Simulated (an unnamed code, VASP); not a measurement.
Two plane-wave programs on MoS2

```
CELL_PARAMETERS angstrom
3.18372 0.00000 0.00000
-1.59186 2.75718 0.00000
0.00000 0.00000 34.47924
ATOMIC_POSITIONS crystal
Mo 0.66667 0.33333 0.90644
Mo 0.66667 0.33333 0.27910
Mo 0.33333 0.66667 0.72090
Mo 0.33333 0.66667 0.09356
S 0.33333 0.66667 0.95145
S 0.33333 0.66667 0.32409
S 0.66667 0.33333 0.76591
S 0.66667 0.33333 0.13857
S 0.33333 0.66667 0.86143
S 0.33333 0.66667 0.23409
S 0.66667 0.33333 0.67591
S 0.66667 0.33333 0.04855
```

Alike in both runs: task single point; functional PBEsol; k mesh 6 × 6 × 1; occupations gaussian, width 0.1 eV; no spin polarisation.

|  | VASP | unnamed code |
| --- | --- | --- |
| version | VASP 6.6.1 | unnamed code |
| potentials or method | VASP PAW PBE potentials, release 64 (Mo_sv, S) | scalar-relativistic, plane waves, PAW |
| plane-wave cutoff (eV) | 500 | 420 |
| valence electrons in the cell | 104 | 104 |

```csv
,VASP,unnamed code,unnamed code less VASP
gap on the k mesh at the Fermi level (eV),1.11,1.10,-0.015
least direct gap on the mesh (eV),1.63,1.62,-0.004
rms of the force components (eV/Å),0.059,0.059,+0.0003
```

VASP's potentials were made for PBE, not for PBEsol, and the unnamed code warns of the same on its side. Atom by atom the forces differ by 0.000 eV/Å (rms over components). With one functional, cell and mesh, what is left measures potentials, basis and numerics.

Run times:

|  | VASP | unnamed code |
| --- | --- | --- |
| wall time | not given | 1.6 s |
| run on | 1 core | 8 threads |
| processor | virtual AMD Turin | Intel Xeon Platinum 8375C (Ice Lake) |
| launch command | `mpirun -np 1 vasp_std > vasp.out` | `dft run input.yaml --threads 8 --pin off --max-ram 22528MiB --backend cpu --events-out ev --progress --plain --runs-dir out` |

Each run was timed once on a host shared with other jobs, which can slow it. A run may also have computed things that aren't shown. The unnamed code was a development build.
